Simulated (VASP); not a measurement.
# Zn (Fm-3m) in VASP: single point with PBE

Aim: the single point of Zn with PBE.

All numbers are computed with VASP 6.6.1; they aren't measurements. Logs are shortened: lines on timing, memory, paths and dates and some standing lists are left out, and cuts for length are marked.

## 1. The cell of the first run

The structure is cubic, space group Fm-3m (No. 225). The conventional cell has a = 3.930 Å, b = 3.930 Å, c = 3.930 Å, α = 90.00°, β = 90.00°, γ = 90.00°. Within 3.7 Å of Zn (site symmetry m-3m) lie 12 Zn at 2.78 Å.

This isn't the form of Zn at room conditions, which is hcp.

## 2. Single point, PBE

File INCAR:

```
PREC = Accurate ; ENCUT = 500
EDIFF = 1E-6 ; ISMEAR = -1
SIGMA = 0.05 ; LREAL = F
LASPH = T ; NELM = 120
ALGO = Normal ; ISIF = 2
LWAVE = F ; LCHARG = F
GGA = PE ; NBANDS = 12
GGA_COMPAT = F
```

File KPOINTS:

```
regular mesh
0
Gamma
  17 17 17
```

File POSCAR:

```
Zn
1.0
    0.0000000000      1.9648782229      1.9648782229
    1.9648782229      0.0000000000      1.9648782229
    1.9648782229      1.9648782229      0.0000000000
Zn
1
Direct
    0.0000000000      0.0000000000      0.0000000000
```

Potentials or basis: VASP PAW PBE potentials, release 64 (Zn).

The run is started by

```bash
$ cat potpaw_PBE.64/Zn/POTCAR > POTCAR
$ mpirun -np 1 vasp_std > vasp.out
```

OUTCAR:

```text
PREC = Accurate
   ENCUT = 500
   EDIFF = 1E-6
   ISMEAR = -1
   LREAL = F
   LASPH = T
   NELM = 120
   ISIF = 2
   GGA = PE

 ion  position               nearest neighbor table
   1  0.000  0.000  0.000-

  LATTYP: Found a face centered cubic cell.
 ALAT       =     3.9297564458

  Lattice vectors:

 A1 = (   0.0000000000,   1.9648782229,   1.9648782229)
 A2 = (   1.9648782229,   0.0000000000,   1.9648782229)
 A3 = (   1.9648782229,   1.9648782229,   0.0000000000)

Analysis of symmetry for initial positions (statically):
=====================================================================
 Subroutine PRICEL returns:
 Original cell was already a primitive cell.

 Routine SETGRP: Setting up the symmetry group for a
 face centered cubic supercell.

 Subroutine GETGRP returns: Found 48 space group operations
 (whereof 48 operations were pure point group operations)
 out of a pool of 48 trial point group operations.

The static configuration has the point symmetry O_h .

Analysis of symmetry for dynamics (positions and initial velocities):
=====================================================================
 Subroutine PRICEL returns:
 Original cell was already a primitive cell.

 Routine SETGRP: Setting up the symmetry group for a
 face centered cubic supercell.

 Subroutine GETGRP returns: Found 48 space group operations
 (whereof 48 operations were pure point group operations)
 out of a pool of 48 trial point group operations.

The dynamic configuration has the point symmetry O_h .

 Subroutine INISYM returns: Found 48 space group operations
 (whereof 48 operations are pure point group operations),
 and found     1 'primitive' translations

----------------------------------------------------------------------------------------

                                     Primitive cell

  volume of cell :      15.1718

  direct lattice vectors                    reciprocal lattice vectors
     0.000000000  1.964878223  1.964878223    -0.254468696  0.254468696  0.254468696
     1.964878223  0.000000000  1.964878223     0.254468696 -0.254468696  0.254468696
     1.964878223  1.964878223  0.000000000     0.254468696  0.254468696 -0.254468696

  length of vectors
     2.778757431  2.778757431  2.778757431     0.440752711  0.440752711  0.440752711

  position of ions in fractional coordinates (direct lattice)
     0.000000000  0.000000000  0.000000000

  ion indices of the primitive-cell ions
   primitive index   ion index
                 1           1

[... 79 lines left out ...]
   POTIM  = 0.5000    time-step for ionic-motion
   TEBEG  =    0.0;   TEEND  =   0.0 temperature during run
   PSTRESS=    0.0 pullay stress
   NELECT =      12.0000    total number of electrons
   NUPDOWN=      -1.0000    fix difference up-down
   EMIN   =  10.00;   EMAX   =-10.00  energy-range for DOS
   EFERMI =   0.00;   METHOD = LEGACY
   ISMEAR =    -1;   SIGMA  =   0.05  broadening in eV -4-tet -1-fermi 0-gaus
   EFERMI_NEDOS =   21; number of points for ismear=-14 and -15
   IALGO  =     38    algorithm
   IMIX   =      4    mixing-type and parameters
     AMIX     =   0.40;   BMIX     =  1.00
     AMIX_MAG =   1.60;   BMIX_MAG =  1.00
  volume/ion in A,a.u.               =      15.17       102.38
  Fermi-wavevector in a.u.,A,eV,Ry     =   1.513990  2.861026 31.186799  2.292165
  Thomas-Fermi vector in A             =   2.623707
   LORBIT       =      0    0 simple, 1 ext, 2 COOP (PROOUT), +10 PAW based schemes
   GGA     = PE    functional components
   LHFCALC =     F    Hartree Fock is set to
   AEXX    =    0.0000 exact exchange contribution
   IVDW    =     0    specifies the selected vdW correction
   LEPSILON=     F    determine dielectric tensor
   LRPA    =     F    only Hartree local field effects (RPA)
 non-spin polarized calculation
  energy-cutoff  :      500.00
  volume of cell :       15.17
 maximum number of plane-waves:       392
   NGX = 11   NGY = 11   NGZ = 11

 number of electron      11.9999991 magnetization

 Free energy of the ion-electron system (eV)
  ---------------------------------------------------
  ext. energy  EPLUGINS =         0.00000000
  ---------------------------------------------------
  free energy    TOTEN  =        -1.08793112 eV

  energy without entropy =       -1.08521997  energy(sigma->0) =       -1.08657555

 E-fermi :   3.0730     XC(G=0): -11.5757

 val. band max:        3.0665465397   @ k =  -0.3529   0.2941   0.1176
 cond. band min:       3.1307961417   @ k =  -0.4118   0.3529   0.0000
 fundamental gap:      0.0642496020
 Fermi energy:         3.0729567058

 k-point     1 :       0.0000    0.0000    0.0000
  band No.  band energies     occupation
      1      -7.2701      2.00000
      2      -4.5354      2.00000
      3      -4.5354      2.00000
      4      -4.5354      2.00000
      5      -4.1559      2.00000
      6      -4.1559      2.00000
      7      21.3510      0.00000
      8      21.3510      0.00000
      9      21.3510      0.00000
     10      21.9741      0.00000
     11      24.1288      0.00000
     12      24.1288      0.00000
[... 331 lines left out ...]
 k-point    24 :      -0.1176    0.0588    0.0000
  band No.  band energies     occupation
      1      -6.6229      2.00000
      2      -4.5881      2.00000
      3      -4.4718      2.00000
      4      -4.4604      2.00000
      5      -4.1988      2.00000
      6      -4.1307      2.00000
      7      15.7029      0.00000
      8      17.8389      0.00000
      9      21.5016      0.00000
     10      22.2367      0.00000
     11      25.0462      0.00000
     12      25.6995      0.00000

 [... further k-points ...]

------------------------ aborting loop because EDIFF is reached ----------------------------------------

  FORCE on cell =-STRESS in cart. coord.  units (eV):
  Direction    XX          YY          ZZ          XY          YZ          ZX
  --------------------------------------------------------------------------------------
  -------------------------------------------------------------------------------------
  Total        0.0404845      0.0404845      0.0404845      0.0000000      0.0000000      0.0000000
  in kB        4.2752630      4.2752630      4.2752630      0.0000000      0.0000000      0.0000000
  external PRESSURE =       4.2752630 kB  Pullay stress =       0.0000000 kB

 VOLUME and BASIS-vectors are now :
 -----------------------------------------------------------------------------
  energy-cutoff  :      500.00
  volume of cell :       15.17
      direct lattice vectors                 reciprocal lattice vectors
     0.000000000  1.964878223  1.964878223    -0.254468696  0.254468696  0.254468696
     1.964878223  0.000000000  1.964878223     0.254468696 -0.254468696  0.254468696
     1.964878223  1.964878223  0.000000000     0.254468696  0.254468696 -0.254468696

 POSITION                                       TOTAL-FORCE (eV/Angst)
 -----------------------------------------------------------------------------------
      0.00000      0.00000      0.00000        -0.000000      0.000000      0.000000
 -----------------------------------------------------------------------------------
    total drift:                                0.000000      0.000000      0.000000

  FREE ENERGIE OF THE ION-ELECTRON SYSTEM (eV)
  ---------------------------------------------------
  free  energy   TOTEN  =        -1.0879311197 eV

  energy  without entropy=       -1.0852199736  energy(sigma->0) =       -1.08657555
```

It took 14 s on 1 thread of Intel Xeon 8481C, shared host; peak memory 0.14 GiB.

Results:

| Item | Value |
| --- | --- |
| Free energy | -1.0879 eV |
| Pressure | 0.4 GPa |
| Band gap on the k mesh | zero (bands 6 and 7 overlap by 2.60 eV) |

Levels at points of the mesh, in eV from the Fermi level:
```
           k point  band 3  band 4  band 5  band 6  band 7  band 8  band 9  band 10
(0.00, 0.00, 0.00)   -7.61   -7.61   -7.23   -7.23   18.28   18.28   18.28    18.90
```

The gap in the log of VASP goes by the Fermi energy; the results here count the filled bands.